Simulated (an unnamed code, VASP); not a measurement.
# One calculation of ZrCrC5, two programs

File INCAR:

```
PREC = Accurate
ENCUT = 600
EDIFF = 1E-7
ISMEAR = 0
SIGMA = 0.2
LREAL = False
LASPH = True
NELM = 200
ALGO = Normal
ISIF = 3
LWAVE = False
LCHARG = False
ISPIN = 2
MAGMOM = 0 3 0 0 0 0 0
LORBIT = 11
LMAXMIX = 4
GGA = PE
IBRION = 2
NSW = 36
EDIFFG = -0.08
GGA_COMPAT = False
NELMIN = 4
```

The input KPOINTS:

```
Automatic mesh
0
Gamma
  4 4 3
```

File POSCAR:

```
ZrCrC5
1.0
    4.3309276600      0.0000000000      0.0000000000
   -2.1654638300      3.7506933700      0.0000000000
    0.0000000000      0.0000000000      6.4034800300
Zr Cr C
1 1 5
Direct
    0.0000000000      0.0000000000      0.0000000000
    0.0000000000      0.0000000000      0.5000000000
    0.5000000000      0.0000000000      0.0000000000
    0.0000000000      0.5000000000      0.0000000000
    0.5000000000      0.5000000000      0.0000000000
    0.3333333300      0.6666666700      0.0000000000
    0.6666666700      0.3333333300      0.0000000000
```

Input for the unnamed code:

```yaml
crystal:
  lattice:
    - [4.33092766, 0.0, 0.0]
    - [-2.16546383, 3.75069337, 0.0]
    - [0.0, 0.0, 6.40348003]
  atoms:
    - { symbol: Zr, position: [0.0, 0.0, 0.0] }
    - { symbol: Cr, position: [0.0, 0.0, 0.5], spin: 3.0 }
    - { symbol: C, position: [0.5, 0.0, 0.0] }
    - { symbol: C, position: [0.0, 0.5, 0.0] }
    - { symbol: C, position: [0.5, 0.5, 0.0] }
    - { symbol: C, position: [0.33333333, 0.66666667, 0.0] }
    - { symbol: C, position: [0.66666667, 0.33333333, 0.0] }
basis:
  ecutwfc: 420
kpoints:
  mp_grid: { grid: [4, 4, 3] }
hamiltonian:
  xc: pbe
scf:
  occupations: { method: gaussian, width: 0.2 }
  lower_state_search: "off"
output:
  forces: true
  stress: true
  eigenvalues: true
  populations: true
magnetization:
  spin_polarized: true
relax:
  adjacent_minimum: "off"
  f_tol: 0.08
  max_steps: 16
  cell: { stress_tol: 0.8 }
```

Alike in both runs: task relaxation of cell and atoms; functional PBE; k mesh 4 × 4 × 3; occupations gaussian, width 0.2 eV; collinear spin.

|  | VASP | unnamed code |
| --- | --- | --- |
| version | VASP 6.6.1 | unnamed code |
| potentials or method | VASP PAW PBE potentials, release 64 (Zr_sv, Cr_pv, C) | scalar-relativistic, plane waves, PAW |
| plane-wave cutoff (eV) | 600 | 420 |
| valence electrons in the cell | 44 | 46 |

The unnamed code gave:

| Property | Result |
| --- | --- |
| gap on the k mesh at the Fermi level, each at its own relaxed structure (eV) | none |
| net moment per atom (μB) | 0.65 |
| size of the moment on the site where the two differ most (μB) | 0.05 |
| relaxed volume (Å³/atom) | 17.02 |
| relaxed length of the cell vector where the two differ most in proportion (Å) | 5.777 |

Question: What did VASP give for the same quantities?

Answer: gap on the k mesh at the Fermi level, each at its own relaxed structure (eV): none; net moment per atom (μB): 0.65; size of the moment on the site where the two differ most (μB): 0.08; relaxed volume (Å³/atom): 17.01; relaxed length of the cell vector where the two differ most in proportion (Å): 5.767.

Site moments also hang on the region over which each program counts them. A gap of «none» marks a metal or a gap that the smearing closes. VASP's potentials hold 44 valence electrons a cell and the unnamed code's 46, so a difference there can come from the potentials and not from the codes.

The k mesh is coarse, so the values compare programs but aren't converged.

How long it took:

- unnamed code: 91 s of wall time on 1 thread of an Intel Xeon at 2.5 GHz (Skylake/Cascade Lake), started by `dft run input.yaml --threads 1 --pin off --max-ram 2560MiB --backend cpu --events-out ev --progress --plain --runs-dir out`.

Each run was timed once on a host shared with other jobs, which can slow it. The unnamed code's time covers its whole relaxation, of 8 steps. The unnamed code was a development build.
